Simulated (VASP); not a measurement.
# ZrTeBr6 (Pm-3) in VASP: single point with PBE

Aim: the single point of ZrTeBr6 with PBE.

Everything below comes from runs of VASP 6.6.1. Logs are shortened: lines on timing, memory, paths and dates and some standing lists are left out, and cuts for length are marked.

## (1) The cell of the first run

The structure is cubic, space group Pm-3 (No. 200). The conventional cell has a = 5.859 Å, b = 5.859 Å, c = 5.859 Å, α = 90.00°, β = 90.00°, γ = 90.00°. Within 4.3 Å of Zr (site symmetry m-3) lie 12 Br at 3.27 Å. Te (site symmetry m-3) has 12 Br at 3.28 Å within 4.3 Å. Br (site symmetry mm2) has 10 Br at 2.91 to 3.59 Å and 2 Zr at 3.27 Å and 2 Te at 3.28 Å within 3.8 Å.

## (2) Single point, PBE

File POSCAR:

```
ZrTeBr6
1.0
    5.8587594231      0.0000000000      0.0000000000
    0.0000000000      5.8587594231      0.0000000000
    0.0000000000      0.0000000000      5.8587594231
Zr Te Br
1 1 6
Direct
    0.5000000000      0.5000000000      0.5000000000
    0.0000000000      0.0000000000      0.0000000000
    0.0000000000      0.5000000000      0.7483686309
    0.5000000000      0.2516313691      0.0000000000
    0.7483686309      0.0000000000      0.5000000000
    0.0000000000      0.5000000000      0.2516313691
    0.5000000000      0.7483686309      0.0000000000
    0.2516313691      0.0000000000      0.5000000000
```

File INCAR.step1:

```
SYSTEM = ZrTeBr6
PREC = Accurate ; ENCUT = 520
EDIFF = 1E-7 ; ISMEAR = 0
SIGMA = 0.1 ; LREAL = .FALSE.
LASPH = .TRUE. ; NELM = 80
ALGO = Normal ; ISIF = 2
LWAVE = .FALSE. ; LCHARG = .TRUE.
LMAXMIX = 4 ; GGA = PE
NBANDS = 40
```

File KPOINTS.step1:

```
Automatic mesh
0
G
  6 6 6
  0 0 0
```

File INCAR.step2:

```
SYSTEM = ZrTeBr6
PREC = Accurate ; ENCUT = 520
EDIFF = 1E-7 ; ISMEAR = -5
SIGMA = 0.1 ; LREAL = .FALSE.
LASPH = .TRUE. ; NELM = 80
ALGO = Normal ; ISIF = 2
LWAVE = .FALSE. ; LCHARG = .FALSE.
LMAXMIX = 4 ; GGA = PE
LORBIT = 11 ; NBANDS = 40
NEDOS = 2001 ; ICHARG = 11
```

File KPOINTS.step2:

```
Automatic mesh
0
G
  9 9 9
  0 0 0
```

Potentials or basis: VASP PAW PBE potentials, release 64 (Zr_sv, Te, Br).

Command:

```
cat potpaw_PBE.64/Zr_sv/POTCAR potpaw_PBE.64/Te/POTCAR potpaw_PBE.64/Br/POTCAR > POTCAR
cp INCAR.step1 INCAR
cp KPOINTS.step1 KPOINTS
mpirun -np 1 vasp_std > vasp.out
cp INCAR.step2 INCAR
cp KPOINTS.step2 KPOINTS
mpirun -np 1 vasp_std > vasp.out
```

OUTCAR:

```text
SYSTEM = ZrTeBr6
   PREC = Accurate
   ENCUT = 520
   EDIFF = 1E-7
   ISMEAR = -5
   LREAL = .FALSE.
   LASPH = .TRUE.
   NELM = 80
   ISIF = 2
   GGA = PE
   LORBIT = 11
   ICHARG = 11

 ion  position               nearest neighbor table
   1  0.500  0.500  0.500-   3 3.27   4 3.27   5 3.27   6 3.27   7 3.27   8 3.27   4 3.27   7 3.27
                             5 3.27   8 3.27   3 3.27   6 3.27
   2  0.000  0.000  0.000-
   3  0.000  0.500  0.748-   1 3.27   1 3.27
   4  0.500  0.252  0.000-   1 3.27   1 3.27
   5  0.748  0.000  0.500-   1 3.27   1 3.27
   6  0.000  0.500  0.252-   1 3.27   1 3.27
   7  0.500  0.748  0.000-   1 3.27   1 3.27
   8  0.252  0.000  0.500-   1 3.27   1 3.27

  LATTYP: Found a simple cubic cell.
 ALAT       =     5.8587594231

  Lattice vectors:

 A1 = (   5.8587594231,   0.0000000000,   0.0000000000)
 A2 = (   0.0000000000,   5.8587594231,   0.0000000000)
 A3 = (   0.0000000000,   0.0000000000,   5.8587594231)

Analysis of symmetry for initial positions (statically):
=====================================================================
 Subroutine PRICEL returns:
 Original cell was already a primitive cell.

 Routine SETGRP: Setting up the symmetry group for a
 simple cubic supercell.

 Subroutine GETGRP returns: Found 24 space group operations
 (whereof 24 operations were pure point group operations)
 out of a pool of 48 trial point group operations.

The static configuration has the point symmetry T_h .

Analysis of symmetry for dynamics (positions and initial velocities):
=====================================================================
 Subroutine PRICEL returns:
 Original cell was already a primitive cell.

 Routine SETGRP: Setting up the symmetry group for a
 simple cubic supercell.

 Subroutine GETGRP returns: Found 24 space group operations
 (whereof 24 operations were pure point group operations)
 out of a pool of 48 trial point group operations.

The dynamic configuration has the point symmetry T_h .

 Subroutine INISYM returns: Found 24 space group operations
 (whereof 24 operations are pure point group operations),
 and found     1 'primitive' translations

----------------------------------------------------------------------------------------

                                     Primitive cell

  volume of cell :     201.1023

  direct lattice vectors                    reciprocal lattice vectors
     5.858759423  0.000000000  0.000000000     0.170684599  0.000000000  0.000000000
     0.000000000  5.858759423  0.000000000     0.000000000  0.170684599  0.000000000
     0.000000000  0.000000000  5.858759423     0.000000000  0.000000000  0.170684599

  length of vectors
     5.858759423  5.858759423  5.858759423     0.170684599  0.170684599  0.170684599

  position of ions in fractional coordinates (direct lattice)
     0.500000000  0.500000000  0.500000000
     0.000000000  0.000000000  0.000000000
     0.000000000  0.500000000  0.748368631
     0.500000000  0.251631369  0.000000000
     0.748368631  0.000000000  0.500000000
     0.000000000  0.500000000  0.251631369
     0.500000000  0.748368631  0.000000000
     0.251631369  0.000000000  0.500000000

  ion indices of the primitive-cell ions
   primitive index   ion index
                 1           1
                 2           2
                 3           3
                 4           4
                 5           5
                 6           6
                 7           7
                 8           8

----------------------------------------------------------------------------------------

 KPOINTS: Automatic mesh

Automatic generation of k-mesh.
 Grid dimensions read from file:
 generate k-points for:    9    9    9

 Generating k-lattice:

  Cartesian coordinates                     Fractional coordinates (reciprocal lattice)
     0.018964955  0.000000000  0.000000000     0.111111111  0.000000000  0.000000000
     0.000000000  0.018964955  0.000000000     0.000000000  0.111111111  0.000000000
     0.000000000  0.000000000  0.018964955     0.000000000  0.000000000  0.111111111

  Length of vectors
     0.018964955  0.018964955  0.018964955

  Shift w.r.t. Gamma in fractional coordinates (k-lattice)
     0.000000000  0.000000000  0.000000000

 TETIRR: Found    652 inequivalent tetrahedra from     4374

 Subroutine IBZKPT returns following result:
 ===========================================

 Found     45 irreducible k-points:

 Following reciprocal coordinates:
            Coordinates               Weight
  0.000000  0.000000  0.000000      1.000000
  0.111111  0.000000  0.000000      6.000000
  0.222222  0.000000  0.000000      6.000000
  0.333333  0.000000  0.000000      6.000000
  0.444444  0.000000  0.000000      6.000000
  0.111111  0.111111  0.000000     12.000000
[... 16 lines left out ...]
  0.222222  0.111111  0.111111     24.000000
  0.333333  0.111111  0.111111     24.000000
 [... further k-points ...]
   k-points           NKPTS =     45   k-points in BZ     NKDIM =     45   number of bands    NBANDS=     40
   number of dos      NEDOS =   2001   number of ions     NIONS =      8
   total plane-waves  NPLWV = 110592
   dimension x,y,z NGX =    48 NGY =   48 NGZ =   48
   dimension x,y,z NGXF=    96 NGYF=   96 NGZF=   96
   ions per type =               1   1   6
   NGX,Y,Z   is equivalent  to a cutoff of  13.62, 13.62, 13.62 a.u.
   NGXF,Y,Z  is equivalent  to a cutoff of  27.24, 27.24, 27.24 a.u.
 SYSTEM =  ZrTeBr6
   PREC   = accura    normal or accurate (medium, high low for compatibility)
   ISTART =      0    job   : 0-new  1-cont  2-samecut
   ICHARG =     11    charge: 1-file 2-atom 10-const
   ISPIN  =      1    spin polarized calculation?
   LNONCOLLINEAR =      F non collinear calculations
   LSORBIT =      F    spin-orbit coupling
   LASPH  =      T    aspherical Exc in radial PAW
   ENCUT  =  520.0 eV  38.22 Ry    6.18 a.u.  10.89 10.89 10.89*2*pi/ulx,y,z
   NELM   =     80;   NELMIN=  2; NELMDL=  0     # of ELM steps
   EDIFF  = 0.1E-06   stopping-criterion for ELM
   LREAL  =      F    real-space projection
   EDIFFG = 0.1E-05   stopping-criterion for IOM
   NSW    =      0    number of steps for IOM
   IBRION =     -1    ionic relax: 0-MD 1-quasi-New 2-CG
   NFREE  =      0    steps in history (QN), initial steepest desc. (CG)
   ISIF   =      2    stress and relaxation
   ISYM   =      2    0-nonsym 1-usesym 2-fastsym
   POTIM  = 0.5000    time-step for ionic-motion
   TEBEG  =    0.0;   TEEND  =   0.0 temperature during run
   PSTRESS=    0.0 pullay stress
   NELECT =      60.0000    total number of electrons
   NUPDOWN=      -1.0000    fix difference up-down
   EMIN   =  10.00;   EMAX   =-10.00  energy-range for DOS
   EFERMI =   0.00;   METHOD = LEGACY
   ISMEAR =    -5;   SIGMA  =   0.10  broadening in eV -4-tet -1-fermi 0-gaus
   EFERMI_NEDOS =   21; number of points for ismear=-14 and -15
   IALGO  =     38    algorithm
   IMIX   =      4    mixing-type and parameters
     AMIX     =   0.40;   BMIX     =  1.00
     AMIX_MAG =   1.60;   BMIX_MAG =  1.00
  volume/ion in A,a.u.               =      25.14       169.64
  Fermi-wavevector in a.u.,A,eV,Ry     =   1.093922  2.067212 16.281612  1.196665
  Thomas-Fermi vector in A             =   2.230216
   LORBIT       =     11    0 simple, 1 ext, 2 COOP (PROOUT), +10 PAW based schemes
   GGA     = PE    functional components
   LHFCALC =     F    Hartree Fock is set to
   AEXX    =    0.0000 exact exchange contribution
   IVDW    =     0    specifies the selected vdW correction
   LEPSILON=     F    determine dielectric tensor
   LRPA    =     F    only Hartree local field effects (RPA)
 non-spin polarized calculation
 Fermi weights with tetrahedron method with Bloechl corrections
  energy-cutoff  :      520.00
  volume of cell :      201.10
 maximum number of plane-waves:      5457
 NGX is ok and might be reduce to    48

 number of electron      60.0000014 magnetization

 Free energy of the ion-electron system (eV)
  ---------------------------------------------------
  ext. energy  EPLUGINS =         0.00000000
  ---------------------------------------------------
  free energy    TOTEN  =       -21.68276198 eV

  energy without entropy =      -21.68276198  energy(sigma->0) =      -21.68276198

 E-fermi :   4.9768     XC(G=0):  -9.8004

 val. band max:        5.0131265180   @ k =   0.3333   0.3333   0.3333
 cond. band min:       4.9560548926   @ k =   0.3333   0.3333   0.1111
 fundamental gap:     -0.0570716254
 Fermi energy:         4.9768111531

 k-point     1 :       0.0000    0.0000    0.0000
  band No.  band energies     occupation
      1     -46.4955      2.00000
      2     -24.3741      2.00000
      3     -24.3741      2.00000
      4     -24.3741      2.00000
      5     -11.5576      2.00000
      6     -10.6194      2.00000
[... 32 lines left out ...]
     39      10.4007      0.00000
     40      10.4007      0.00000

 k-point     2 :       0.1111    0.0000    0.0000
  band No.  band energies     occupation
      1     -46.4955      2.00000
      2     -24.3742      2.00000
      3     -24.3741      2.00000
      4     -24.3741      2.00000
      5     -11.5295      2.00000
      6     -10.6449      2.00000
[... 935 lines left out ...]
     39      10.5002      0.00000
     40      10.8707      0.00000

 k-point    24 :       0.3333    0.1111    0.1111
  band No.  band energies     occupation
      1     -46.4955      2.00000
      2     -24.3749      2.00000
      3     -24.3742      2.00000
      4     -24.3741      2.00000
      5     -11.2691      2.00000
      6     -10.8058      2.00000
[... 32 lines left out ...]
     39      10.4201      0.00000
     40      11.1612      0.00000

 [... further k-points ...]

------------------------ aborting loop because EDIFF is reached ----------------------------------------

  FORCE on cell =-STRESS in cart. coord.  units (eV):
  Direction    XX          YY          ZZ          XY          YZ          ZX
  --------------------------------------------------------------------------------------
  -------------------------------------------------------------------------------------
  Total       -0.0913246     -0.0913246     -0.0913246     -0.0000000      0.0000000     -0.0000000
  in kB       -0.7275813     -0.7275813     -0.7275813     -0.0000000      0.0000000     -0.0000000
  external PRESSURE =      -0.7275813 kB  Pullay stress =       0.0000000 kB

 VOLUME and BASIS-vectors are now :
 -----------------------------------------------------------------------------
  energy-cutoff  :      520.00
  volume of cell :      201.10
      direct lattice vectors                 reciprocal lattice vectors
     5.858759423  0.000000000  0.000000000     0.170684599  0.000000000  0.000000000
     0.000000000  5.858759423  0.000000000     0.000000000  0.170684599  0.000000000
     0.000000000  0.000000000  5.858759423     0.000000000  0.000000000  0.170684599

 POSITION                                       TOTAL-FORCE (eV/Angst)
 -----------------------------------------------------------------------------------
      2.92938      2.92938      2.92938         0.000000      0.000000      0.000000
      0.00000      0.00000      0.00000         0.000000      0.000000      0.000000
      0.00000      2.92938      4.38451         0.000000      0.000000     -0.026433
      2.92938      1.47425      0.00000         0.000000      0.026433      0.000000
      4.38451      0.00000      2.92938        -0.026433      0.000000      0.000000
      0.00000      2.92938      1.47425         0.000000      0.000000      0.026433
      2.92938      4.38451      0.00000         0.000000     -0.026433      0.000000
      1.47425      0.00000      2.92938         0.026433      0.000000      0.000000
 -----------------------------------------------------------------------------------
    total drift:                                0.000000     -0.000000     -0.000000

  FREE ENERGIE OF THE ION-ELECTRON SYSTEM (eV)
  ---------------------------------------------------
  free  energy   TOTEN  =       -21.6827619809 eV

  energy  without entropy=      -21.6827619809  energy(sigma->0) =      -21.68276198

 total charge

# of ion       s       p       d       tot
------------------------------------------
    1        2.078   5.920   1.325   9.323
    2        1.462   1.648   0.034   3.144
    3        1.638   3.130   0.028   4.796
    4        1.638   3.130   0.028   4.796
    5        1.638   3.130   0.028   4.796
    6        1.638   3.130   0.028   4.796
    7        1.638   3.130   0.028   4.796
    8        1.638   3.130   0.028   4.796
--------------------------------------------------
tot         13.369  26.347   1.527  41.243
```

It took 5.5 min on 1 thread of Intel Xeon 6975P-C (Granite Rapids), shared host; peak memory 0.52 GiB.

What came out:

```
Valence electrons inside the program's atomic spheres : Zr 9.32; Te 3.14; Br 4.80
```

Levels at points of the mesh, in eV from the Fermi level:
| k point | band 28 | band 29 | band 30 | band 31 | band 32 | band 33 |
| --- | --- | --- | --- | --- | --- | --- |
| (0.00, 0.00, 0.00) | -0.05 | -0.05 | 0.44 | 0.44 | 0.73 | 0.73 |

Caveat: spin-orbit coupling is left out, which moves the levels of the heavy elements.
